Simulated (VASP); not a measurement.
# Pa2Ge (Fm-3m) in VASP: notebook

The runs below take Pa2Ge through single point, with PBEsol.

All numbers are computed with VASP 6.6.1; they aren't measurements. Logs are shortened: lines on timing, memory, paths and dates and some standing lists are left out, and cuts for length are marked.

### 1 The cell of the first run

Symmetry: Fm-3m, No. 225, cubic system. The conventional cell has a = 6.659 Å, b = 6.659 Å, c = 6.659 Å, α = 90.00°, β = 90.00°, γ = 90.00°. Within 3.8 Å of Pa (site symmetry -43m) lie 4 Ge at 2.88 Å and 6 Pa at 3.33 Å. Within 3.8 Å of Ge (site symmetry m-3m) lie 8 Pa at 2.88 Å.

### 2 Single point, PBEsol, collinear spin

Input file INCAR:

```
SYSTEM = Pa2Ge
  PREC = Accurate
  ENCUT = 520
  EDIFF = 1E-7
  ISMEAR = 0
  SIGMA = 0.05
  LREAL = .False.
  LASPH = .True.
  NELM = 150
  ALGO = Normal
  ISIF = 2
  LWAVE = .False.
  LCHARG = .True.
  ISPIN = 2
  MAGMOM = 0.05 0.05 0
  LORBIT = 11
  LMAXMIX = 6
  GGA = PS
  LELF = .True.
  LVHAR = .True.
  NBANDS = 31
```

Input file KPOINTS:

```
regular mesh
0
Gamma
  8 8 8
  0 0 0
```

Input file POSCAR:

```
Pa2Ge
1.0
    0.0000000000      3.3294090949      3.3294090949
    3.3294090949      0.0000000000      3.3294090949
    3.3294090949      3.3294090949      0.0000000000
Pa Ge
2 1
Direct
    0.2500000000      0.2500000000      0.2500000000
    0.7500000000      0.7500000000      0.7500000000
    0.0000000000      0.0000000000      0.0000000000
```

Potentials or basis: VASP PAW PBE potentials, release 64 (Pa, Ge_d).

Started as:

```console
cat potpaw_PBE.64/Pa/POTCAR potpaw_PBE.64/Ge_d/POTCAR > POTCAR
mpirun -np 1 vasp_std > vasp.out
```

OUTCAR:

```text
SYSTEM = Pa2Ge
   PREC = Accurate
   ENCUT = 520
   EDIFF = 1E-7
   ISMEAR = 0
   LREAL = .False.
   LASPH = .True.
   NELM = 150
   ISIF = 2
   ISPIN = 2
   LORBIT = 11
   GGA = PS

 ion  position               nearest neighbor table
   1  0.250  0.250  0.250-   3 2.88   3 2.88   3 2.88   3 2.88   2 3.33   2 3.33   2 3.33   2 3.33
                             2 3.33   2 3.33
   2  0.750  0.750  0.750-   3 2.88   3 2.88   3 2.88   3 2.88   1 3.33   1 3.33   1 3.33   1 3.33
                             1 3.33   1 3.33
   3  0.000  0.000  0.000-   2 2.88   2 2.88   2 2.88   1 2.88   2 2.88   1 2.88   1 2.88   1 2.88

  LATTYP: Found a face centered cubic cell.
 ALAT       =     6.6588181898

  Lattice vectors:

 A1 = (   0.0000000000,   3.3294090949,   3.3294090949)
 A2 = (   3.3294090949,   0.0000000000,   3.3294090949)
 A3 = (   3.3294090949,   3.3294090949,   0.0000000000)

Analysis of symmetry for initial positions (statically):
=====================================================================
 Subroutine PRICEL returns:
 Original cell was already a primitive cell.

 Routine SETGRP: Setting up the symmetry group for a
 face centered cubic supercell.

 Subroutine GETGRP returns: Found 48 space group operations
 (whereof 48 operations were pure point group operations)
 out of a pool of 48 trial point group operations.

The static configuration has the point symmetry O_h .

Analysis of symmetry for dynamics (positions and initial velocities):
=====================================================================
 Subroutine PRICEL returns:
 Original cell was already a primitive cell.

 Routine SETGRP: Setting up the symmetry group for a
 face centered cubic supercell.

 Subroutine GETGRP returns: Found 48 space group operations
 (whereof 48 operations were pure point group operations)
 out of a pool of 48 trial point group operations.

The dynamic configuration has the point symmetry O_h .

Analysis of structural, dynamic, and magnetic symmetry:
=====================================================================
 Subroutine PRICEL returns:
 Original cell was already a primitive cell.

 Routine SETGRP: Setting up the symmetry group for a
 face centered cubic supercell.

 Subroutine GETGRP returns: Found 48 space group operations
 (whereof 48 operations were pure point group operations)
 out of a pool of 48 trial point group operations.

The overall configuration has the point symmetry O_h .

 Subroutine INISYM returns: Found 48 space group operations
 (whereof 48 operations are pure point group operations),
 and found     1 'primitive' translations

----------------------------------------------------------------------------------------

                                     Primitive cell

  volume of cell :      73.8128

  direct lattice vectors                    reciprocal lattice vectors
     0.000000000  3.329409095  3.329409095    -0.150176799  0.150176799  0.150176799
     3.329409095  0.000000000  3.329409095     0.150176799 -0.150176799  0.150176799
     3.329409095  3.329409095  0.000000000     0.150176799  0.150176799 -0.150176799

  length of vectors
     4.708495497  4.708495497  4.708495497     0.260113846  0.260113846  0.260113846

  position of ions in fractional coordinates (direct lattice)
     0.250000000  0.250000000  0.250000000
     0.750000000  0.750000000  0.750000000
     0.000000000  0.000000000  0.000000000

  ion indices of the primitive-cell ions
   primitive index   ion index
                 1           1
                 2           2
                 3           3

----------------------------------------------------------------------------------------

 KPOINTS: regular mesh

Automatic generation of k-mesh.
 Grid dimensions read from file:
 generate k-points for:    8    8    8

 Generating k-lattice:

  Cartesian coordinates                     Fractional coordinates (reciprocal lattice)
    -0.018772100  0.018772100  0.018772100     0.125000000  0.000000000  0.000000000
     0.018772100 -0.018772100  0.018772100     0.000000000  0.125000000  0.000000000
     0.018772100  0.018772100 -0.018772100     0.000000000  0.000000000  0.125000000

  Length of vectors
     0.032514231  0.032514231  0.032514231

  Shift w.r.t. Gamma in fractional coordinates (k-lattice)
     0.000000000  0.000000000  0.000000000

 Subroutine IBZKPT returns following result:
 ===========================================

 Found     29 irreducible k-points:

 Following reciprocal coordinates:
            Coordinates               Weight
  0.000000  0.000000  0.000000      1.000000
  0.125000  0.000000  0.000000      8.000000
  0.250000  0.000000  0.000000      8.000000
  0.375000  0.000000  0.000000      8.000000
  0.500000  0.000000  0.000000      4.000000
  0.125000  0.125000  0.000000      6.000000
[... 16 lines left out ...]
  0.500000  0.250000  0.125000     48.000000
 -0.375000  0.250000  0.125000     24.000000
 [... further k-points ...]
   k-points           NKPTS =     29   k-points in BZ     NKDIM =     29   number of bands    NBANDS=     31
   number of dos      NEDOS =    301   number of ions     NIONS =      3
   total plane-waves  NPLWV =  46656
   dimension x,y,z NGX =    36 NGY =   36 NGZ =   36
   dimension x,y,z NGXF=    72 NGYF=   72 NGZF=   72
   ions per type =               2   1
   NGX,Y,Z   is equivalent  to a cutoff of  12.71, 12.71, 12.71 a.u.
   NGXF,Y,Z  is equivalent  to a cutoff of  25.42, 25.42, 25.42 a.u.
 SYSTEM =  Pa2Ge
   PREC   = accura    normal or accurate (medium, high low for compatibility)
   ISTART =      0    job   : 0-new  1-cont  2-samecut
   ICHARG =      2    charge: 1-file 2-atom 10-const
   ISPIN  =      2    spin polarized calculation?
   LNONCOLLINEAR =      F non collinear calculations
   LSORBIT =      F    spin-orbit coupling
   LASPH  =      T    aspherical Exc in radial PAW
   ENCUT  =  520.0 eV  38.22 Ry    6.18 a.u.   8.75  8.75  8.75*2*pi/ulx,y,z
   NELM   =    150;   NELMIN=  2; NELMDL= -5     # of ELM steps
   EDIFF  = 0.1E-06   stopping-criterion for ELM
   LREAL  =      F    real-space projection
   EDIFFG = 0.1E-05   stopping-criterion for IOM
   NSW    =      0    number of steps for IOM
   IBRION =     -1    ionic relax: 0-MD 1-quasi-New 2-CG
   NFREE  =      0    steps in history (QN), initial steepest desc. (CG)
   ISIF   =      2    stress and relaxation
   ISYM   =      2    0-nonsym 1-usesym 2-fastsym
   POTIM  = 0.5000    time-step for ionic-motion
   TEBEG  =    0.0;   TEEND  =   0.0 temperature during run
   PSTRESS=    0.0 pullay stress
   NELECT =      40.0000    total number of electrons
   NUPDOWN=      -1.0000    fix difference up-down
   EMIN   =  10.00;   EMAX   =-10.00  energy-range for DOS
[... 5 lines left out ...]
     AMIX     =   0.40;   BMIX     =  1.00
     AMIX_MAG =   1.60;   BMIX_MAG =  1.00
  volume/ion in A,a.u.               =      24.60       166.04
  Fermi-wavevector in a.u.,A,eV,Ry     =   1.334702  2.522221 24.237821  1.781430
  Thomas-Fermi vector in A             =   2.463463
   LORBIT       =     11    0 simple, 1 ext, 2 COOP (PROOUT), +10 PAW based schemes
   GGA     = PS    functional components
   LHFCALC =     F    Hartree Fock is set to
   AEXX    =    0.0000 exact exchange contribution
   IVDW    =     0    specifies the selected vdW correction
   LEPSILON=     F    determine dielectric tensor
   LRPA    =     F    only Hartree local field effects (RPA)
 spin polarized calculation
 Gauss-broadening in eV      SIGMA  =   0.05
  energy-cutoff  :      520.00
  volume of cell :       73.81
 maximum number of plane-waves:      2012
   NGX = 17   NGY = 17   NGZ = 17

 number of electron      39.9999998 magnetization       0.0009454

 Free energy of the ion-electron system (eV)
  ---------------------------------------------------
  ext. energy  EPLUGINS =         0.00000000
  ---------------------------------------------------
  free energy    TOTEN  =       -24.84422616 eV

  energy without entropy =      -24.83543908  energy(sigma->0) =      -24.83983262

 E-fermi :  10.2358     XC(G=0): -11.5702

 val. band max:       10.2323140237   @ k =  -0.2500   0.2500   0.0000
 cond. band min:      10.2606569488   @ k =   0.5000   0.2500   0.1250
 fundamental gap:      0.0283429251
 Fermi energy:        10.2357681690

 spin component 1

 k-point     1 :       0.0000    0.0000    0.0000
  band No.  band energies     occupation
      1     -32.0592      1.00000
      2     -31.6680      1.00000
      3     -13.8041      1.00000
      4     -13.8041      1.00000
      5     -13.8041      1.00000
      6     -13.7306      1.00000
[... 23 lines left out ...]
     30      11.6225      0.00000
     31      11.7564      0.00000
[... 751 lines left out ...]
      1     -31.8616      1.00000
      2     -31.8611      1.00000
      3     -13.7896      1.00000
      4     -13.7851      1.00000
      5     -13.7716      1.00000
      6     -13.7325      1.00000
[... 23 lines left out ...]
     30      11.6105      0.00000
     31      11.6866      0.00000

 [... further k-points ...]

 spin component 2

 k-point     1 :       0.0000    0.0000    0.0000
  band No.  band energies     occupation
      1     -32.0590      1.00000
      2     -31.6678      1.00000
      3     -13.8041      1.00000
      4     -13.8041      1.00000
      5     -13.8041      1.00000
      6     -13.7306      1.00000
[... 23 lines left out ...]
     30      11.6229      0.00000
     31      11.7566      0.00000
[... 751 lines left out ...]
      1     -31.8614      1.00000
      2     -31.8610      1.00000
      3     -13.7896      1.00000
      4     -13.7851      1.00000
      5     -13.7716      1.00000
      6     -13.7325      1.00000
[... 23 lines left out ...]
     30      11.6106      0.00000
     31      11.6867      0.00000

 [... further k-points ...]

------------------------ aborting loop because EDIFF is reached ----------------------------------------

  FORCE on cell =-STRESS in cart. coord.  units (eV):
  Direction    XX          YY          ZZ          XY          YZ          ZX
  --------------------------------------------------------------------------------------
  -------------------------------------------------------------------------------------
  Total        0.0755123      0.0755123      0.0755123     -0.0000000      0.0000000     -0.0000000
  in kB        1.6390678      1.6390678      1.6390678     -0.0000000      0.0000000     -0.0000000
  external PRESSURE =       1.6390678 kB  Pullay stress =       0.0000000 kB

 VOLUME and BASIS-vectors are now :
 -----------------------------------------------------------------------------
  energy-cutoff  :      520.00
  volume of cell :       73.81
      direct lattice vectors                 reciprocal lattice vectors
     0.000000000  3.329409095  3.329409095    -0.150176799  0.150176799  0.150176799
     3.329409095  0.000000000  3.329409095     0.150176799 -0.150176799  0.150176799
     3.329409095  3.329409095  0.000000000     0.150176799  0.150176799 -0.150176799

 POSITION                                       TOTAL-FORCE (eV/Angst)
 -----------------------------------------------------------------------------------
      1.66470      1.66470      1.66470         0.000000      0.000000      0.000000
      4.99411      4.99411      4.99411        -0.000000     -0.000000     -0.000000
      0.00000      0.00000      0.00000        -0.000000     -0.000000      0.000000
 -----------------------------------------------------------------------------------
    total drift:                                0.000000      0.000000      0.000000

  FREE ENERGIE OF THE ION-ELECTRON SYSTEM (eV)
  ---------------------------------------------------
  free  energy   TOTEN  =       -24.8442261606 eV

  energy  without entropy=      -24.8354390814  energy(sigma->0) =      -24.83983262

 total charge

# of ion       s       p       d       f       tot
--------------------------------------------------
    1        2.198   5.822   1.535   1.288  10.844
    2        2.198   5.822   1.535   1.288  10.844
    3        1.153   1.427  10.064   0.000  12.644
--------------------------------------------------
tot          5.549  13.072  13.134   2.576  34.332

 magnetization (x)

# of ion       s       p       d       f       tot
--------------------------------------------------
    1        0.000   0.000   0.000   0.000   0.000
    2        0.000   0.000   0.000   0.000   0.000
    3       -0.000  -0.000   0.000   0.000  -0.000
--------------------------------------------------
tot          0.000   0.000   0.000   0.000   0.001
```

Wall time 6.2 min (1 thread of Intel Xeon Platinum 8175M at 2.50GHz (Skylake/Cascade Lake), shared host); peak memory 0.31 GiB.

Results:

- Free energy: -24.8442 eV
- Pressure: 0.2 GPa
- Band gap on the k mesh: zero (filled and empty bands overlap)
- Net moment: 0.00 μB per cell
- Valence electrons inside the program's atomic spheres: Pa 10.84; Ge 12.64

Caveat: the PAW data sets were made with another functional, which shifts forces and pressure a little; spin-orbit coupling is left out, which moves the levels of the heavy elements.

### 3 Single point, PBEsol, collinear spin

This run uses another cell than the first one, of 25.17 Å³/atom.

Input file INCAR:

```
PREC = Accurate ; ENCUT = 520
EDIFF = 1E-7 ; ISMEAR = 0
SIGMA = 0.05 ; LREAL = F
LASPH = T ; NELM = 150
ALGO = Normal ; ISIF = 2
LWAVE = F ; LCHARG = F
ISPIN = 2 ; MAGMOM = 2 2 0
LORBIT = 11 ; LMAXMIX = 6
GGA = PS ; NBANDS = 31
```

Input file KPOINTS:

```
regular mesh
0
Gamma
  8 8 8
```

Input file POSCAR:

```
Pa2Ge
1.0
    0.0000000000      3.3547197156      3.3547197156
    3.3547197156      0.0000000000      3.3547197156
    3.3547197156      3.3547197156      0.0000000000
Pa Ge
2 1
Direct
    0.2500000000      0.2500000000      0.2500000000
    0.7500000000      0.7500000000      0.7500000000
    0.0000000000      0.0000000000      0.0000000000
```

Potentials or basis: VASP PAW PBE potentials, release 64 (Pa, Ge_d).

Started as:

```console
cat potpaw_PBE.64/Pa/POTCAR potpaw_PBE.64/Ge_d/POTCAR > POTCAR
mpirun -np 1 vasp_std > vasp.out
```

It took 6.5 min on 1 thread of Intel Xeon Platinum 8175M at 2.50GHz (Skylake/Cascade Lake), shared host; peak memory 0.31 GiB.

The run converged. Its results:

```yaml
Free_energy: -24.8346 eV
Pressure: -2.0 GPa
Band_gap_on_the_k_mesh: zero (filled and empty bands overlap)
Net_moment: 0.00 μB per cell
Valence_electrons_inside_the_program's_atomic_spheres: Pa 10.79; Ge 12.61
```

Levels at points of the mesh, in eV from the Fermi level:
Spin up:
```tsv
k point	band 18	band 19	band 20	band 21	band 22	band 23
(0.00, 0.00, 0.00)	-1.94	-1.94	-1.31	0.61	0.61	0.61
(0.50, 0.00, 0.00)	-0.56	-0.44	-0.44	0.05	0.21	0.21
(0.50, 0.50, 0.00)	-1.27	-0.93	-0.86	-0.23	0.57	0.71
```
Spin down:
| k point | band 16 | band 17 | band 18 | band 19 | band 20 | band 21 | band 22 | band 23 | band 24 | band 25 |
| --- | --- | --- | --- | --- | --- | --- | --- | --- | --- | --- |
| (0.00, 0.00, 0.00) | -3.97 | -3.97 | -1.94 | -1.94 | -1.31 | 0.61 | 0.61 | 0.61 | 0.81 | 0.81 |
| (0.50, 0.00, 0.00) | -2.60 | -2.58 | -0.56 | -0.44 | -0.44 | 0.05 | 0.21 | 0.21 | 0.27 | 0.27 |
| (0.50, 0.50, 0.00) | -1.41 | -1.41 | -1.27 | -0.93 | -0.86 | -0.23 | 0.57 | 0.71 | 0.71 | 0.71 |

Caveat: the PAW data sets were made with another functional, which shifts forces and pressure a little; spin-orbit coupling is left out, which moves the levels of the heavy elements.

### 4 Single point, PBEsol, collinear spin (23.62 Å³/atom)

This run uses another cell than the first one, of 23.62 Å³/atom.

Input file INCAR:

```
SYSTEM = Pa2Ge
PREC = Accurate
ENCUT = 520
EDIFF = 1E-7
ISMEAR = 0
SIGMA = 0.05
LREAL = .False.
LASPH = .True.
NELM = 150
ALGO = Normal
ISIF = 2
LWAVE = .False.
LCHARG = .False.
ISPIN = 2
MAGMOM = 0.05 0.05 0
LORBIT = 11
LMAXMIX = 6
GGA = PS
NBANDS = 31
```

Input file KPOINTS:

```
regular mesh
0
Gamma
  8 8 8
  0 0 0
```

Input file POSCAR:

```
Pa2Ge
1.0
    0.0000000000      3.2844115641      3.2844115641
    3.2844115641      0.0000000000      3.2844115641
    3.2844115641      3.2844115641      0.0000000000
Pa Ge
2 1
Direct
    0.2500000000      0.2500000000      0.2500000000
    0.7500000000      0.7500000000      0.7500000000
    0.0000000000      0.0000000000      0.0000000000
```

Started as:

```console
cat potpaw_PBE.64/Pa/POTCAR potpaw_PBE.64/Ge_d/POTCAR > POTCAR
mpirun -np 1 vasp_std > vasp.out
```

Run time: 5.9 min. Hardware: 1 thread of Intel Xeon Platinum 8175M at 2.50GHz (Skylake/Cascade Lake), shared host; peak memory 0.31 GiB.

It converged, with:

```yaml
Free_energy: -24.8009 eV
Pressure: 4.6 GPa
Band_gap_on_the_k_mesh: zero (filled and empty bands overlap)
Net_moment: 0.00 μB per cell
Valence_electrons_inside_the_program's_atomic_spheres: Pa 10.94; Ge 12.70
```

Levels at points of the mesh, in eV from the Fermi level:
Spin up:
| k point | band 17 | band 18 | band 19 | band 20 | band 21 | band 22 | band 23 | band 24 |
| --- | --- | --- | --- | --- | --- | --- | --- | --- |
| (0.00, 0.00, 0.00) | -4.27 | -2.14 | -2.14 | -1.39 | 0.67 | 0.67 | 0.67 | 0.92 |
| (0.50, 0.00, 0.00) | -2.50 | -0.67 | -0.54 | -0.54 | 0.12 | 0.23 | 0.23 | 0.29 |
| (0.50, 0.50, 0.00) | -1.48 | -1.36 | -1.05 | -0.86 | -0.30 | 0.62 | 0.81 | 0.81 |
Spin down:
```csv
k point,band 17,band 18,band 19,band 20,band 21,band 22,band 23,band 24
"(0.00, 0.00, 0.00)",-4.27,-2.14,-2.14,-1.39,0.67,0.67,0.67,0.92
"(0.50, 0.00, 0.00)",-2.50,-0.67,-0.54,-0.54,0.12,0.23,0.23,0.29
"(0.50, 0.50, 0.00)",-1.48,-1.36,-1.05,-0.86,-0.30,0.62,0.81,0.81
```

Caveat: the cell stands under pressure; the PAW data sets were made with another functional, which shifts forces and pressure a little; spin-orbit coupling is left out, which moves the levels of the heavy elements.

### 5 Overview

```csv
cell,gap on the mesh (eV),pressure (GPa),moment (μB)
"a = 4.708 Å, angles 60.0°, 3 atoms",none,0.2,0.00
"a = 4.744 Å, angles 60.0°, 3 atoms",none,-2.0,0.00
"a = 4.645 Å, angles 60.0°, 3 atoms",none,4.6,0.00
```

Alike in all rows: task single point; level PBEsol; potentials or basis VASP PAW PBE potentials, release 64 (Pa, Ge_d); spin collinear; k mesh 8 × 8 × 8; cutoff (eV) 520; smearing gaussian 0.05 eV.

Caveats: the PAW data sets were made with another functional, which shifts forces and pressure a little; spin-orbit coupling is left out, which moves the levels of the heavy elements; the cell stands under pressure (at least some runs).

Total energies depend on the potentials used, so only differences within one code and one set of settings carry meaning.

The gap in the log of VASP goes by the Fermi energy; the results here count the filled bands.